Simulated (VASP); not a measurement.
# Te3WCl2 (P4/mmm) in VASP: a series of runs

The runs below take Te3WCl2 through single point, with PBE.

All numbers are computed with VASP 6.6.1; they aren't measurements. Logs are shortened: lines on timing, memory, paths and dates and some standing lists are left out, and cuts for length are marked.

## Step 1: The cell of the first run

It takes space group P4/mmm (No. 123, tetragonal). Conventional cell: a = 5.100 Å, b = 5.100 Å, c = 7.641 Å, α = 90.00°, β = 90.00°, γ = 90.00°. Within 3.4 Å of Te (site symmetry mmm) lie 2 Te at 2.55 Å and 2 W at 2.55 Å and 4 Cl at 3.12 Å. Within 3.4 Å of Te (site symmetry 4/mmm) lie 4 Te at 2.55 Å. Within 2.4 Å of W (site symmetry 4/mmm) lie 2 Cl at 1.80 Å. Cl (site symmetry 4mm) has 1 W at 1.80 Å within 2.4 Å.

The cell was generated, and may not be a known phase.

## Step 2: Single point, PBE

The input, INCAR:

```
PREC = Accurate ; ENCUT = 520
EDIFF = 1E-6 ; ISMEAR = 0
SIGMA = 0.1 ; LREAL = False
LASPH = True ; NELM = 60
ALGO = Normal ; ISIF = 2
LWAVE = False ; LCHARG = False
GGA = PE ; NBANDS = 32
```

The input, KPOINTS:

```
Automatic mesh
0
Gamma
  4 4 2
```

The input, POSCAR:

```
Te3WCl2
1.0
    5.1001005500      0.0000000000      0.0000000000
    0.0000000000      5.1001005500      0.0000000000
    0.0000000000      0.0000000000      7.6406355700
Te W Cl
3 1 2
Direct
    0.5000000000      0.0000000000      0.5000000000
    0.0000000000      0.5000000000      0.5000000000
    0.5000000000      0.5000000000      0.5000000000
    0.0000000000      0.0000000000      0.5000000000
    0.0000000000      0.0000000000      0.7352392100
    0.0000000000      0.0000000000      0.2647607900
```

Potentials or basis: VASP PAW PBE potentials, release 64 (Te, W_sv, Cl).

Launch:

```sh
$ cat potpaw_PBE.64/Te/POTCAR potpaw_PBE.64/W_sv/POTCAR potpaw_PBE.64/Cl/POTCAR > POTCAR
$ mpirun -np 1 vasp_std > vasp.out
```

OUTCAR:

```text
PREC = Accurate
   ENCUT = 520
   EDIFF = 1E-6
   ISMEAR = 0
   LREAL = False
   LASPH = True
   NELM = 60
   ISIF = 2
   GGA = PE

 ion  position               nearest neighbor table
   1  0.500  0.000  0.500-   3 2.55   4 2.55   3 2.55   4 2.55   5 3.12   6 3.12   5 3.12   6 3.12
                             2 3.61   2 3.61   2 3.61   2 3.61
   2  0.000  0.500  0.500-   3 2.55   4 2.55   4 2.55   3 2.55   5 3.12   5 3.12   6 3.12   6 3.12
                             1 3.61   1 3.61   1 3.61   1 3.61
   3  0.500  0.500  0.500-   1 2.55   2 2.55   1 2.55   2 2.55
   4  0.000  0.000  0.500-   5 1.80   6 1.80   1 2.55   2 2.55   2 2.55   1 2.55
   5  0.000  0.000  0.735-   4 1.80   2 3.12   1 3.12   2 3.12   1 3.12
   6  0.000  0.000  0.265-   4 1.80   2 3.12   1 3.12   2 3.12   1 3.12

  LATTYP: Found a simple tetragonal cell.
 ALAT       =     5.1001005500
 C/A-ratio  =     1.4981343005

  Lattice vectors:

 A1 = (   5.1001005500,   0.0000000000,   0.0000000000)
 A2 = (   0.0000000000,   5.1001005500,   0.0000000000)
 A3 = (   0.0000000000,   0.0000000000,   7.6406355700)

Analysis of symmetry for initial positions (statically):
=====================================================================
 Subroutine PRICEL returns:
 Original cell was already a primitive cell.

 Routine SETGRP: Setting up the symmetry group for a
 simple tetragonal supercell.

 Subroutine GETGRP returns: Found 16 space group operations
 (whereof 16 operations were pure point group operations)
 out of a pool of 16 trial point group operations.

The static configuration has the point symmetry D_4h.

Analysis of symmetry for dynamics (positions and initial velocities):
=====================================================================
 Subroutine PRICEL returns:
 Original cell was already a primitive cell.

 Routine SETGRP: Setting up the symmetry group for a
 simple tetragonal supercell.

 Subroutine GETGRP returns: Found 16 space group operations
 (whereof 16 operations were pure point group operations)
 out of a pool of 16 trial point group operations.

The dynamic configuration has the point symmetry D_4h.

 Subroutine INISYM returns: Found 16 space group operations
 (whereof 16 operations are pure point group operations),
 and found     1 'primitive' translations

----------------------------------------------------------------------------------------

                                     Primitive cell

  volume of cell :     198.7408

  direct lattice vectors                    reciprocal lattice vectors
     5.100100550  0.000000000  0.000000000     0.196074566  0.000000000  0.000000000
     0.000000000  5.100100550  0.000000000     0.000000000  0.196074566  0.000000000
     0.000000000  0.000000000  7.640635570     0.000000000  0.000000000  0.130879165

  length of vectors
     5.100100550  5.100100550  7.640635570     0.196074566  0.196074566  0.130879165

  position of ions in fractional coordinates (direct lattice)
     0.500000000  0.000000000  0.500000000
     0.000000000  0.500000000  0.500000000
     0.500000000  0.500000000  0.500000000
     0.000000000  0.000000000  0.500000000
     0.000000000  0.000000000  0.735239210
     0.000000000  0.000000000  0.264760790

  ion indices of the primitive-cell ions
   primitive index   ion index
                 1           1
                 2           2
                 3           3
                 4           4
                 5           5
                 6           6

----------------------------------------------------------------------------------------

 KPOINTS: Automatic mesh

Automatic generation of k-mesh.
 Grid dimensions read from file:
 generate k-points for:    4    4    2

 Generating k-lattice:

  Cartesian coordinates                     Fractional coordinates (reciprocal lattice)
     0.049018641  0.000000000  0.000000000     0.250000000  0.000000000  0.000000000
     0.000000000  0.049018641  0.000000000     0.000000000  0.250000000  0.000000000
     0.000000000  0.000000000  0.065439582     0.000000000  0.000000000  0.500000000

  Length of vectors
     0.049018641  0.049018641  0.065439582

  Shift w.r.t. Gamma in fractional coordinates (k-lattice)
     0.000000000  0.000000000  0.000000000

 Subroutine IBZKPT returns following result:
 ===========================================

 Found     12 irreducible k-points:

 Following reciprocal coordinates:
            Coordinates               Weight
  0.000000  0.000000  0.000000      1.000000
  0.250000  0.000000  0.000000      4.000000
  0.500000  0.000000  0.000000      2.000000
  0.250000  0.250000  0.000000      4.000000
  0.500000  0.250000  0.000000      4.000000
  0.500000  0.500000  0.000000      1.000000
  0.000000  0.000000  0.500000      1.000000
  0.250000  0.000000  0.500000      4.000000
  0.500000  0.000000  0.500000      2.000000
  0.250000  0.250000  0.500000      4.000000
  0.500000  0.250000  0.500000      4.000000
  0.500000  0.500000  0.500000      1.000000
   k-points           NKPTS =     12   k-points in BZ     NKDIM =     12   number of bands    NBANDS=     32
   number of dos      NEDOS =    301   number of ions     NIONS =      6
   total plane-waves  NPLWV =  96000
   dimension x,y,z NGX =    40 NGY =   40 NGZ =   60
   dimension x,y,z NGXF=    80 NGYF=   80 NGZF=  120
   ions per type =               3   1   2
   NGX,Y,Z   is equivalent  to a cutoff of  13.04, 13.04, 13.05 a.u.
   NGXF,Y,Z  is equivalent  to a cutoff of  26.08, 26.08, 26.11 a.u.
 SYSTEM =  unknown system
   PREC   = accura    normal or accurate (medium, high low for compatibility)
   ISTART =      0    job   : 0-new  1-cont  2-samecut
   ICHARG =      2    charge: 1-file 2-atom 10-const
   ISPIN  =      1    spin polarized calculation?
   LNONCOLLINEAR =      F non collinear calculations
   LSORBIT =      F    spin-orbit coupling
   LASPH  =      T    aspherical Exc in radial PAW
   ENCUT  =  520.0 eV  38.22 Ry    6.18 a.u.   9.48  9.48 14.21*2*pi/ulx,y,z
   NELM   =     60;   NELMIN=  2; NELMDL= -5     # of ELM steps
   EDIFF  = 0.1E-05   stopping-criterion for ELM
   LREAL  =      F    real-space projection
   EDIFFG = 0.1E-04   stopping-criterion for IOM
   NSW    =      0    number of steps for IOM
   IBRION =     -1    ionic relax: 0-MD 1-quasi-New 2-CG
   NFREE  =      0    steps in history (QN), initial steepest desc. (CG)
   ISIF   =      2    stress and relaxation
   ISYM   =      2    0-nonsym 1-usesym 2-fastsym
   POTIM  = 0.5000    time-step for ionic-motion
   TEBEG  =    0.0;   TEEND  =   0.0 temperature during run
   PSTRESS=    0.0 pullay stress
   NELECT =      46.0000    total number of electrons
   NUPDOWN=      -1.0000    fix difference up-down
   EMIN   =  10.00;   EMAX   =-10.00  energy-range for DOS
   EFERMI =   0.00;   METHOD = LEGACY
   ISMEAR =     0;   SIGMA  =   0.10  broadening in eV -4-tet -1-fermi 0-gaus
   EFERMI_NEDOS =   21; number of points for ismear=-14 and -15
   IALGO  =     38    algorithm
   IMIX   =      4    mixing-type and parameters
     AMIX     =   0.40;   BMIX     =  1.00
     AMIX_MAG =   1.60;   BMIX_MAG =  1.00
  volume/ion in A,a.u.               =      33.12       223.53
  Fermi-wavevector in a.u.,A,eV,Ry     =   1.005152  1.899462 13.746384  1.010331
  Thomas-Fermi vector in A             =   2.137813
   LORBIT       =      0    0 simple, 1 ext, 2 COOP (PROOUT), +10 PAW based schemes
   GGA     = PE    functional components
   LHFCALC =     F    Hartree Fock is set to
   AEXX    =    0.0000 exact exchange contribution
   IVDW    =     0    specifies the selected vdW correction
   LEPSILON=     F    determine dielectric tensor
   LRPA    =     F    only Hartree local field effects (RPA)
 non-spin polarized calculation
 Gauss-broadening in eV      SIGMA  =   0.10
  energy-cutoff  :      520.00
  volume of cell :      198.74
 maximum number of plane-waves:      5401
 NGX is ok and might be reduce to    40

 number of electron      46.0000009 magnetization

 Free energy of the ion-electron system (eV)
  ---------------------------------------------------
  ext. energy  EPLUGINS =         0.00000000
  ---------------------------------------------------
  free energy    TOTEN  =       -11.97717641 eV

  energy without entropy =      -11.96041979  energy(sigma->0) =      -11.96879810

 E-fermi :   4.6870     XC(G=0):  -7.5229

 val. band max:        4.6564768697   @ k =   0.2500   0.0000   0.5000
 cond. band min:       4.7351415583   @ k =   0.2500   0.0000   0.0000
 fundamental gap:      0.0786646885
 Fermi energy:         4.6869776797

 k-point     1 :       0.0000    0.0000    0.0000
  band No.  band energies     occupation
      1     -70.2988      2.00000
      2     -36.8539      2.00000
      3     -34.4684      2.00000
      4     -34.4684      2.00000
      5     -15.0095      2.00000
      6     -12.4078      2.00000
[... 24 lines left out ...]
     31       9.8600      0.00000
     32      10.2232      0.00000

 k-point     2 :       0.2500    0.0000    0.0000
  band No.  band energies     occupation
      1     -70.2989      2.00000
      2     -36.8536      2.00000
      3     -34.4680      2.00000
      4     -34.4647      2.00000
      5     -14.9945      2.00000
      6     -12.4007      2.00000
[... 24 lines left out ...]
     31       9.5412      0.00000
     32      10.4628      0.00000

 k-point     3 :       0.5000    0.0000    0.0000
  band No.  band energies     occupation
      1     -70.2990      2.00000
      2     -36.8534      2.00000
      3     -34.4677      2.00000
      4     -34.4610      2.00000
      5     -14.9798      2.00000
      6     -12.3935      2.00000
[... 24 lines left out ...]
     31      10.1162      0.00000
     32      10.3247      0.00000

 k-point     4 :       0.2500    0.2500    0.0000
  band No.  band energies     occupation
      1     -70.2990      2.00000
      2     -36.8534      2.00000
      3     -34.4644      2.00000
      4     -34.4644      2.00000
      5     -14.9820      2.00000
      6     -12.3938      2.00000
[... 24 lines left out ...]
     31       9.8710      0.00000
     32       9.9881      0.00000

 k-point     5 :       0.5000    0.2500    0.0000
  band No.  band energies     occupation
      1     -70.2992      2.00000
      2     -36.8531      2.00000
      3     -34.4640      2.00000
      4     -34.4607      2.00000
      5     -14.9697      2.00000
      6     -12.3868      2.00000
[... 24 lines left out ...]
     31       9.8950      0.00000
     32      10.0047      0.00000

 k-point     6 :       0.5000    0.5000    0.0000
  band No.  band energies     occupation
      1     -70.2993      2.00000
      2     -36.8528      2.00000
      3     -34.4604      2.00000
      4     -34.4604      2.00000
      5     -14.9597      2.00000
      6     -12.3801      2.00000
[... 24 lines left out ...]
     31       9.4722      0.00000
     32       9.5230      0.00000

 k-point     7 :       0.0000    0.0000    0.5000
  band No.  band energies     occupation
      1     -70.2987      2.00000
      2     -36.8539      2.00000
      3     -34.4684      2.00000
      4     -34.4684      2.00000
      5     -14.9978      2.00000
      6     -12.4401      2.00000
[... 24 lines left out ...]
     31       9.2757      0.00000
     32      11.0533      0.00000

 k-point     8 :       0.2500    0.0000    0.5000
  band No.  band energies     occupation
      1     -70.2989      2.00000
      2     -36.8536      2.00000
      3     -34.4680      2.00000
      4     -34.4647      2.00000
      5     -14.9828      2.00000
      6     -12.4329      2.00000
[... 24 lines left out ...]
     31       9.5199      0.00000
     32      10.3899      0.00000

 k-point     9 :       0.5000    0.0000    0.5000
  band No.  band energies     occupation
      1     -70.2990      2.00000
      2     -36.8534      2.00000
      3     -34.4677      2.00000
      4     -34.4611      2.00000
      5     -14.9680      2.00000
      6     -12.4255      2.00000
[... 24 lines left out ...]
     31       9.5787      0.00000
     32       9.7890      0.00000

 k-point    10 :       0.2500    0.2500    0.5000
  band No.  band energies     occupation
      1     -70.2990      2.00000
      2     -36.8534      2.00000
      3     -34.4644      2.00000
      4     -34.4644      2.00000
      5     -14.9703      2.00000
      6     -12.4258      2.00000
[... 24 lines left out ...]
     31       9.5059      0.00000
     32       9.8515      0.00000

 k-point    11 :       0.5000    0.2500    0.5000
  band No.  band energies     occupation
      1     -70.2992      2.00000
      2     -36.8531      2.00000
      3     -34.4640      2.00000
      4     -34.4607      2.00000
      5     -14.9579      2.00000
      6     -12.4188      2.00000
[... 24 lines left out ...]
     31       9.7277      0.00000
     32       9.9387      0.00000

 k-point    12 :       0.5000    0.5000    0.5000
  band No.  band energies     occupation
      1     -70.2993      2.00000
      2     -36.8528      2.00000
      3     -34.4604      2.00000
      4     -34.4604      2.00000
      5     -14.9480      2.00000
      6     -12.4120      2.00000
[... 24 lines left out ...]
     31      10.0621      0.00000
     32      10.0621      0.00000

------------------------ aborting loop because EDIFF is reached ----------------------------------------

  FORCE on cell =-STRESS in cart. coord.  units (eV):
  Direction    XX          YY          ZZ          XY          YZ          ZX
  --------------------------------------------------------------------------------------
  -------------------------------------------------------------------------------------
  Total       46.3972925     46.3972925     92.0403063      0.0000000      0.0000000      0.0000000
  in kB      374.0384576    374.0384576    741.9961892      0.0000000      0.0000000      0.0000000
  external PRESSURE =     496.6910348 kB  Pullay stress =       0.0000000 kB

 VOLUME and BASIS-vectors are now :
 -----------------------------------------------------------------------------
  energy-cutoff  :      520.00
  volume of cell :      198.74
      direct lattice vectors                 reciprocal lattice vectors
     5.100100550  0.000000000  0.000000000     0.196074566  0.000000000  0.000000000
     0.000000000  5.100100550  0.000000000     0.000000000  0.196074566  0.000000000
     0.000000000  0.000000000  7.640635570     0.000000000  0.000000000  0.130879165

 POSITION                                       TOTAL-FORCE (eV/Angst)
 -----------------------------------------------------------------------------------
      2.55005      0.00000      3.82032         0.000000     -0.000000      0.000000
      0.00000      2.55005      3.82032         0.000000     -0.000000      0.000000
      2.55005      2.55005      3.82032         0.000000     -0.000000      0.000000
      0.00000      0.00000      3.82032         0.000000     -0.000000      0.000000
      0.00000      0.00000      5.61769         0.000000      0.000000     25.596907
      0.00000      0.00000      2.02294        -0.000000      0.000000    -25.596907
 -----------------------------------------------------------------------------------
    total drift:                               -0.000000      0.000000     -0.000000

  FREE ENERGIE OF THE ION-ELECTRON SYSTEM (eV)
  ---------------------------------------------------
  free  energy   TOTEN  =       -11.9771764075 eV

  energy  without entropy=      -11.9604197886  energy(sigma->0) =      -11.96879810
```

Wall time 55 s (1 thread of Intel Xeon 6975P-C (Granite Rapids), shared host); peak memory 0.32 GiB.

What came out:

```yaml
Free_energy: -11.9772 eV
Pressure: 49.7 GPa
Largest_force: 25.597 eV/Å
Band_gap_on_the_k_mesh: zero (bands 23 and 24 overlap by 0.46 eV)
```

Forces on the atoms (eV/Å):
```
Te    0.000   0.000   0.000
Te    0.000   0.000   0.000
Te    0.000   0.000   0.000
W     0.000   0.000   0.000
Cl    0.000   0.000  25.597
Cl    0.000   0.000 -25.597
```

Levels at points of the mesh, in eV from the Fermi level:
```tsv
k point	band 20	band 21	band 22	band 23	band 24	band 25	band 26	band 27
(0.00, 0.00, 0.00)	-2.27	-1.77	-1.77	0.05	0.50	0.50	0.72	1.15
(0.50, 0.00, 0.00)	-2.65	-1.55	-1.15	-0.35	-0.09	0.51	0.67	1.78
(0.50, 0.50, 0.00)	-1.77	-1.65	-1.65	-0.42	-0.42	0.40	0.40	3.57
(0.00, 0.00, 0.50)	-2.28	-1.75	-1.75	0.05	0.36	0.36	0.69	1.43
(0.50, 0.00, 0.50)	-2.63	-1.53	-1.15	-0.34	-0.23	0.37	0.52	1.81
(0.50, 0.50, 0.50)	-1.77	-1.66	-1.66	-0.41	-0.41	0.17	0.17	3.83
```

Caveat: the k points lie up to 0.41 Å⁻¹ apart; spin-orbit coupling is left out, which moves the levels of the heavy elements; this functional lacks dispersion, which binds layers or chains, so the pressure and a relaxed spacing across them are unreliable; forces of over 1 eV/Å act on the atoms, so gaps and moduli don't describe the material at rest.

## Step 3: Single point, PBE

This run uses another cell than the first one, of 46.24 Å³/atom.

The input, INCAR:

```
PREC = Accurate ; ENCUT = 520
EDIFF = 1E-6 ; ISMEAR = 0
SIGMA = 0.1 ; LREAL = F
LASPH = T ; NELM = 80
ALGO = Normal ; ISIF = 2
LWAVE = F ; LCHARG = F
GGA = PE ; NBANDS = 32
```

KPOINTS is that of step 2.

The input, POSCAR:

```
Te3WCl2
1.0
    5.7747929569      0.0000000000      0.0000000000
    0.0000000000      5.7747929569      0.0000000000
    0.0000000000      0.0000000000      8.3199611187
Te W Cl
3 1 2
Direct
    0.5000000000      0.0000000000      0.5000000000
    0.0000000000      0.5000000000      0.5000000000
    0.5000000000      0.5000000000      0.5000000000
    0.0000000000      0.0000000000      0.5000000000
    0.0000000000      0.0000000000      0.7752500698
    0.0000000000      0.0000000000      0.2247499302
```

Potentials or basis: VASP PAW PBE potentials, release 64 (Te, W_sv, Cl).

Launch:

```sh
$ cat potpaw_PBE.64/Te/POTCAR potpaw_PBE.64/W_sv/POTCAR potpaw_PBE.64/Cl/POTCAR > POTCAR
$ mpirun -np 1 vasp_std > vasp.out
```

It took 79 s on 1 thread of Intel Xeon 6975P-C (Granite Rapids), shared host; peak memory 0.43 GiB.

The run converged. Its results:

| Quantity | Value |
| --- | --- |
| Free energy | -26.0136 eV |
| Pressure | 0.3 GPa |
| Largest force | 0.007 eV/Å |
| Band gap on the k mesh | zero (bands 23 and 24 overlap by 0.78 eV) |

Forces in eV/Å, atoms in the order of the input:
```
Te   0.000  0.000  0.000
Te   0.000  0.000  0.000
Te   0.000  0.000  0.000
W    0.000  0.000  0.000
Cl   0.000  0.000  0.007
Cl   0.000  0.000 -0.007
```

Stress tensor (GPa, compression positive):
```
0.33 0.00 0.00
0.00 0.33 0.00
0.00 0.00 0.11
```

Levels at points of the mesh, in eV from the Fermi level:
```tsv
k point	band 20	band 21	band 22	band 23	band 24	band 25	band 26	band 27
(0.00, 0.00, 0.00)	-1.57	-1.13	-1.07	0.01	0.24	0.24	0.26	0.64
(0.50, 0.00, 0.00)	-1.45	-1.02	-0.76	-0.32	-0.18	0.25	0.63	0.91
(0.50, 0.50, 0.00)	-1.29	-1.06	-1.06	-0.72	-0.72	0.64	0.64	1.87
(0.00, 0.00, 0.50)	-1.55	-1.13	-1.07	0.01	0.17	0.17	0.28	0.62
(0.50, 0.00, 0.50)	-1.49	-1.02	-0.75	-0.32	-0.24	0.17	0.64	0.87
(0.50, 0.50, 0.50)	-1.29	-1.10	-1.10	-0.72	-0.72	0.57	0.57	1.87
```

Caveat: the k points lie up to 0.38 Å⁻¹ apart, too coarse for converged energies and pressures of a metal; spin-orbit coupling is left out, which moves the levels of the heavy elements; this functional lacks dispersion, which binds layers or chains, so the pressure and a relaxed spacing across them are unreliable.

(Continued in part 2 of 2.)

The gap in the log of VASP goes by the Fermi energy; the results here count the filled bands.